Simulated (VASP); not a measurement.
# HfC (F-43m) in VASP: single point with PBE

Aim: the single point of HfC with PBE.

Everything below comes from runs of VASP 6.6.1. Logs are shortened: lines on timing, memory, paths and dates and some standing lists are left out, and cuts for length are marked.

## Step 1: The cell of the first run

Symmetry: F-43m, No. 216, cubic system. The conventional cell has a = 5.046 Å, b = 5.046 Å, c = 5.046 Å, α = 90.00°, β = 90.00°, γ = 90.00°. Within 2.9 Å of Hf (site symmetry -43m) lie 4 C at 2.19 Å. Within 2.9 Å of C (site symmetry -43m) lie 4 Hf at 2.19 Å.

## Step 2: Single point, PBE (16.06 Å³/atom)

The input, INCAR:

```
SYSTEM = HfC
PREC = Accurate ; ENCUT = 600
EDIFF = 1E-6 ; ISMEAR = 0
SIGMA = 0.05 ; LREAL = .False.
LASPH = .True. ; NELM = 120
ALGO = Normal ; ISIF = 2
LWAVE = .False. ; LCHARG = .False.
GGA = PE ; NBANDS = 14
GGA_COMPAT = .False.
```

The input, KPOINTS:

```
Automatic mesh
0
Gamma
  12 12 12
  0 0 0
```

The input, POSCAR:

```
HfC
1.0
    0.0000000000      2.5230334095      2.5230334095
    2.5230334095      0.0000000000      2.5230334095
    2.5230334095      2.5230334095      0.0000000000
Hf C
1 1
Direct
    0.0000000000      0.0000000000      0.0000000000
    0.2500000000      0.2500000000      0.2500000000
```

Potentials or basis: VASP PAW PBE potentials, release 64 (Hf_pv, C).

Command:

```sh
cat potpaw_PBE.64/Hf_pv/POTCAR potpaw_PBE.64/C/POTCAR > POTCAR
mpirun -np 1 vasp_std > vasp.out
```

OUTCAR:

```text
SYSTEM = HfC
   PREC = Accurate
   ENCUT = 600
   EDIFF = 1E-6
   ISMEAR = 0
   LREAL = .False.
   LASPH = .True.
   NELM = 120
   ISIF = 2
   GGA = PE

 ion  position               nearest neighbor table
   1  0.000  0.000  0.000-   2 2.19   2 2.19   2 2.19   2 2.19
   2  0.250  0.250  0.250-   1 2.19   1 2.19   1 2.19   1 2.19

  LATTYP: Found a face centered cubic cell.
 ALAT       =     5.0460668190

  Lattice vectors:

 A1 = (   0.0000000000,   2.5230334095,   2.5230334095)
 A2 = (   2.5230334095,   0.0000000000,   2.5230334095)
 A3 = (   2.5230334095,   2.5230334095,   0.0000000000)

Analysis of symmetry for initial positions (statically):
=====================================================================
 Subroutine PRICEL returns:
 Original cell was already a primitive cell.

 Routine SETGRP: Setting up the symmetry group for a
 face centered cubic supercell.

 Subroutine GETGRP returns: Found 24 space group operations
 (whereof 24 operations were pure point group operations)
 out of a pool of 48 trial point group operations.

The static configuration has the point symmetry T_d .

Analysis of symmetry for dynamics (positions and initial velocities):
=====================================================================
 Subroutine PRICEL returns:
 Original cell was already a primitive cell.

 Routine SETGRP: Setting up the symmetry group for a
 face centered cubic supercell.

 Subroutine GETGRP returns: Found 24 space group operations
 (whereof 24 operations were pure point group operations)
 out of a pool of 48 trial point group operations.

The dynamic configuration has the point symmetry T_d .

 Subroutine INISYM returns: Found 24 space group operations
 (whereof 24 operations are pure point group operations),
 and found     1 'primitive' translations

----------------------------------------------------------------------------------------

                                     Primitive cell

  volume of cell :      32.1217

  direct lattice vectors                    reciprocal lattice vectors
     0.000000000  2.523033409  2.523033409    -0.198174149  0.198174149  0.198174149
     2.523033409  0.000000000  2.523033409     0.198174149 -0.198174149  0.198174149
     2.523033409  2.523033409  0.000000000     0.198174149  0.198174149 -0.198174149

  length of vectors
     3.568108066  3.568108066  3.568108066     0.343247696  0.343247696  0.343247696

  position of ions in fractional coordinates (direct lattice)
     0.000000000  0.000000000  0.000000000
     0.250000000  0.250000000  0.250000000

  ion indices of the primitive-cell ions
   primitive index   ion index
                 1           1
                 2           2

----------------------------------------------------------------------------------------

 KPOINTS: Automatic mesh

Automatic generation of k-mesh.
 Grid dimensions read from file:
 generate k-points for:   12   12   12

 Generating k-lattice:

  Cartesian coordinates                     Fractional coordinates (reciprocal lattice)
    -0.016514512  0.016514512  0.016514512     0.083333333  0.000000000  0.000000000
     0.016514512 -0.016514512  0.016514512     0.000000000  0.083333333  0.000000000
     0.016514512  0.016514512 -0.016514512     0.000000000  0.000000000  0.083333333

  Length of vectors
     0.028603975  0.028603975  0.028603975

  Shift w.r.t. Gamma in fractional coordinates (k-lattice)
     0.000000000  0.000000000  0.000000000

 Subroutine IBZKPT returns following result:
 ===========================================

 Found     72 irreducible k-points:

 Following reciprocal coordinates:
            Coordinates               Weight
  0.000000  0.000000  0.000000      1.000000
  0.083333  0.000000  0.000000      8.000000
  0.166667  0.000000  0.000000      8.000000
  0.250000  0.000000  0.000000      8.000000
  0.333333  0.000000  0.000000      8.000000
  0.416667  0.000000  0.000000      8.000000
[... 16 lines left out ...]
  0.500000  0.166667  0.000000     24.000000
 -0.416667  0.166667  0.000000     24.000000
 [... further k-points ...]
   k-points           NKPTS =     72   k-points in BZ     NKDIM =     72   number of bands    NBANDS=     14
   number of dos      NEDOS =    301   number of ions     NIONS =      2
   total plane-waves  NPLWV =  27000
   dimension x,y,z NGX =    30 NGY =   30 NGZ =   30
   dimension x,y,z NGXF=    60 NGYF=   60 NGZF=   60
   ions per type =               1   1
   NGX,Y,Z   is equivalent  to a cutoff of  13.98, 13.98, 13.98 a.u.
   NGXF,Y,Z  is equivalent  to a cutoff of  27.96, 27.96, 27.96 a.u.
 SYSTEM =  HfC
   PREC   = accura    normal or accurate (medium, high low for compatibility)
   ISTART =      0    job   : 0-new  1-cont  2-samecut
   ICHARG =      2    charge: 1-file 2-atom 10-const
   ISPIN  =      1    spin polarized calculation?
   LNONCOLLINEAR =      F non collinear calculations
   LSORBIT =      F    spin-orbit coupling
   LASPH  =      T    aspherical Exc in radial PAW
   ENCUT  =  600.0 eV  44.10 Ry    6.64 a.u.   7.13  7.13  7.13*2*pi/ulx,y,z
   NELM   =    120;   NELMIN=  2; NELMDL= -5     # of ELM steps
   EDIFF  = 0.1E-05   stopping-criterion for ELM
   LREAL  =      F    real-space projection
   EDIFFG = 0.1E-04   stopping-criterion for IOM
   NSW    =      0    number of steps for IOM
   IBRION =     -1    ionic relax: 0-MD 1-quasi-New 2-CG
   NFREE  =      0    steps in history (QN), initial steepest desc. (CG)
   ISIF   =      2    stress and relaxation
   ISYM   =      2    0-nonsym 1-usesym 2-fastsym
   POTIM  = 0.5000    time-step for ionic-motion
   TEBEG  =    0.0;   TEEND  =   0.0 temperature during run
   PSTRESS=    0.0 pullay stress
   NELECT =      14.0000    total number of electrons
   NUPDOWN=      -1.0000    fix difference up-down
   EMIN   =  10.00;   EMAX   =-10.00  energy-range for DOS
   EFERMI =   0.00;   METHOD = LEGACY
   ISMEAR =     0;   SIGMA  =   0.05  broadening in eV -4-tet -1-fermi 0-gaus
   EFERMI_NEDOS =   21; number of points for ismear=-14 and -15
   IALGO  =     38    algorithm
   IMIX   =      4    mixing-type and parameters
     AMIX     =   0.40;   BMIX     =  1.00
     AMIX_MAG =   1.60;   BMIX_MAG =  1.00
  volume/ion in A,a.u.               =      16.06       108.38
  Fermi-wavevector in a.u.,A,eV,Ry     =   1.241227  2.345579 20.961737  1.540644
  Thomas-Fermi vector in A             =   2.375634
   LORBIT       =      0    0 simple, 1 ext, 2 COOP (PROOUT), +10 PAW based schemes
   GGA     = PE    functional components
   LHFCALC =     F    Hartree Fock is set to
   AEXX    =    0.0000 exact exchange contribution
   IVDW    =     0    specifies the selected vdW correction
   LEPSILON=     F    determine dielectric tensor
   LRPA    =     F    only Hartree local field effects (RPA)
 non-spin polarized calculation
 Gauss-broadening in eV      SIGMA  =   0.05
  energy-cutoff  :      600.00
  volume of cell :       32.12
 maximum number of plane-waves:      1090
 NGX is ok and might be reduce to    30

 number of electron      14.0000001 magnetization

 Free energy of the ion-electron system (eV)
  ---------------------------------------------------
  ext. energy  EPLUGINS =         0.00000000
  ---------------------------------------------------
  free energy    TOTEN  =       -19.75733991 eV

  energy without entropy =      -19.75733987  energy(sigma->0) =      -19.75733989

 E-fermi :   3.7988     XC(G=0): -10.8000

 val. band max:        3.6504890101   @ k =  -0.2500   0.5000   0.2500
 cond. band min:       3.9452679928   @ k =  -0.2500   0.5000   0.2500
 fundamental gap:      0.2947789827
 Fermi energy:         3.7987687431

 k-point     1 :       0.0000    0.0000    0.0000
  band No.  band energies     occupation
      1     -26.0097      2.00000
      2     -26.0097      2.00000
      3     -26.0097      2.00000
      4      -6.9694      2.00000
      5       1.4024      2.00000
      6       1.4024      2.00000
      7       1.4024      2.00000
      8       6.8900      0.00000
      9       7.2461      0.00000
     10       7.2461      0.00000
     11      12.7600      0.00000
     12      12.7601      0.00000
     13      12.7601      0.00000
     14      17.3748      0.00000

 k-point     2 :       0.0833    0.0000    0.0000
  band No.  band energies     occupation
      1     -26.0315      2.00000
      2     -26.0128      2.00000
      3     -26.0128      2.00000
      4      -6.8586      2.00000
      5       1.2340      2.00000
      6       1.4598      2.00000
      7       1.4598      2.00000
      8       7.1484      0.00000
      9       7.1484      0.00000
     10       7.2377      0.00000
     11      12.5533      0.00000
     12      12.9241      0.00000
     13      12.9241      0.00000
     14      16.9064      0.00000

 k-point     3 :       0.1667    0.0000    0.0000
  band No.  band energies     occupation
      1     -26.0904      2.00000
      2     -26.0212      2.00000
      3     -26.0212      2.00000
      4      -6.5535      2.00000
      5       0.8825      2.00000
      6       1.6078      2.00000
      7       1.6078      2.00000
      8       6.9740      0.00000
      9       6.9740      0.00000
     10       8.0448      0.00000
     11      12.1384      0.00000
     12      13.1544      0.00000
     13      13.1544      0.00000
     14      15.0177      0.00000

 k-point     4 :       0.2500    0.0000    0.0000
  band No.  band energies     occupation
      1     -26.1696      2.00000
      2     -26.0327      2.00000
      3     -26.0327      2.00000
      4      -6.1335      2.00000
      5       0.5950      2.00000
      6       1.7824      2.00000
      7       1.7824      2.00000
      8       6.9422      0.00000
      9       6.9422      0.00000
     10       8.7032      0.00000
     11      11.8166      0.00000
     12      12.9318      0.00000
     13      12.9318      0.00000
     14      13.4453      0.00000

 k-point     5 :       0.3333    0.0000    0.0000
  band No.  band energies     occupation
      1     -26.2473      2.00000
      2     -26.0441      2.00000
      3     -26.0441      2.00000
      4      -5.7182      2.00000
      5       0.5103      2.00000
      6       1.9143      2.00000
      7       1.9143      2.00000
      8       7.1929      0.00000
      9       7.1929      0.00000
     10       8.5623      0.00000
     11      11.0836      0.00000
[... 276 lines left out ...]
 k-point    22 :       0.4167    0.1667    0.0000
  band No.  band energies     occupation
      1     -26.2610      2.00000
      2     -26.0846      2.00000
      3     -26.0722      2.00000
      4      -5.3555      2.00000
      5       0.3666      2.00000
      6       1.9662      2.00000
      7       2.3068      2.00000
      8       5.9845      0.00000
      9       8.1425      0.00000
     10       8.2045      0.00000
     11      10.9758      0.00000
     12      11.8474      0.00000
     13      12.4801      0.00000
     14      14.7006      0.00000

 k-point    23 :       0.5000    0.1667    0.0000
  band No.  band energies     occupation
      1     -26.2942      2.00000
      2     -26.1014      2.00000
      3     -26.0731      2.00000
      4      -5.1509      2.00000
      5       0.6554      2.00000
      6       1.8166      2.00000
      7       2.3406      2.00000
      8       6.1987      0.00000
      9       7.8032      0.00000
     10       8.0473      0.00000
     11      10.7357      0.00000
     12      11.7009      0.00000
     13      11.8358      0.00000
     14      15.6013      0.00000

 k-point    24 :      -0.4167    0.1667    0.0000
  band No.  band energies     occupation
      1     -26.2969      2.00000
      2     -26.1114      2.00000
      3     -26.0670      2.00000
      4      -5.1257      2.00000
      5       0.8568      2.00000
      6       1.6436      2.00000
      7       2.3126      2.00000
      8       6.3465      0.00000
      9       7.4216      0.00000
     10       8.1706      0.00000
     11      11.1476      0.00000
     12      11.3261      0.00000
     13      11.7759      0.00000
     14      15.7086      0.00000

 [... further k-points ...]
[... 5 lines left out ...]
  --------------------------------------------------------------------------------------
  -------------------------------------------------------------------------------------
  Total       -0.1229191     -0.1229191     -0.1229191      0.0000000      0.0000000      0.0000000
  in kB       -6.1309954     -6.1309954     -6.1309954      0.0000000      0.0000000      0.0000000
  external PRESSURE =      -6.1309954 kB  Pullay stress =       0.0000000 kB

 VOLUME and BASIS-vectors are now :
 -----------------------------------------------------------------------------
  energy-cutoff  :      600.00
  volume of cell :       32.12
      direct lattice vectors                 reciprocal lattice vectors
     0.000000000  2.523033409  2.523033409    -0.198174149  0.198174149  0.198174149
     2.523033409  0.000000000  2.523033409     0.198174149 -0.198174149  0.198174149
     2.523033409  2.523033409  0.000000000     0.198174149  0.198174149 -0.198174149

 POSITION                                       TOTAL-FORCE (eV/Angst)
 -----------------------------------------------------------------------------------
      0.00000      0.00000      0.00000         0.000000      0.000000      0.000000
      1.26152      1.26152      1.26152        -0.000000     -0.000000     -0.000000
 -----------------------------------------------------------------------------------
    total drift:                                0.000000      0.000000      0.000000

  FREE ENERGIE OF THE ION-ELECTRON SYSTEM (eV)
  ---------------------------------------------------
  free  energy   TOTEN  =       -19.7573399069 eV

  energy  without entropy=      -19.7573398696  energy(sigma->0) =      -19.75733989
```

It took 25 s on 1 thread of Intel Xeon 8481C, shared host; peak memory 0.2 GiB.

Results:

| Item | Value |
| --- | --- |
| Free energy | -19.7573 eV |
| Pressure | -0.6 GPa |
| Band gap on the k mesh | 0.29 eV |

Caveat: spin-orbit coupling is left out, which moves the levels of the heavy elements.
